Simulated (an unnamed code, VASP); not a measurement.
**Hf3TiN3 in VASP and in the unnamed code**

```xyz
7
Lattice="4.1765 0.0000 0.0000 -2.0883 3.6170 0.0000 0.0000 0.0000 10.6302" Properties=species:S:1:pos:R:3 pbc="T T T"
Hf    0.0000    0.0000    2.9020
Hf    0.0000    0.0000    7.7281
Hf    0.0000    0.0000    0.0000
Ti    0.0000    0.0000    5.3151
N     2.0883    0.0000    0.0000
N    -1.0441    1.8085    0.0000
N     1.0441    1.8085    0.0000
```

Alike in both runs: functional PBE; k mesh 5 × 5 × 2; occupations gaussian, width 0.2 eV; collinear spin.

The unnamed code relaxed the structure, and its values are those at the end. VASP's run is a single point on that final structure, the one shown.

|  | VASP | unnamed code |
| --- | --- | --- |
| version | VASP 6.6.1 | unnamed code |
| potentials or method | VASP PAW PBE potentials, release 64 (Hf_pv, Ti_sv, N) | scalar-relativistic, plane waves, PAW |
| plane-wave cutoff (eV) | 600 | 420 |
| valence electrons in the cell | 57 | 105 |

```csv
,VASP,unnamed code,unnamed code less VASP
gap on the k mesh at the Fermi level (eV),none,none,-
pressure (GPa),-0.4,-0.1,+0.39
rms of the force components (eV/Å),0.021,0.001,-0.0199
net moment per atom (μB),0.00,0.00,-0.001
```

A gap of «none» marks a metal or a gap that the smearing closes. VASP's potentials hold 57 valence electrons a cell and the unnamed code's 105, so a difference there can come from the potentials and not from the codes. The unnamed code's warnings: seeded moment not kept.

Spin-orbit coupling is off throughout.

How long it took:

|  | VASP | unnamed code |
| --- | --- | --- |
| wall time | not given | 216 s |
| run on | 1 core | 1 thread |
| processor | virtual AMD Turin | Arm Neoverse V2 |
| launch command | `mpirun -np 1 vasp_std > vasp.out` | `dft run input.yaml --threads 1 --pin off --max-ram 2560MiB --backend cpu --events-out ev --progress --plain --runs-dir out` |

Each run was timed once on a host shared with other jobs, which can slow it. The unnamed code's time covers its whole relaxation, of 10 steps. The unnamed code was a development build. These times show the scale of the cost.
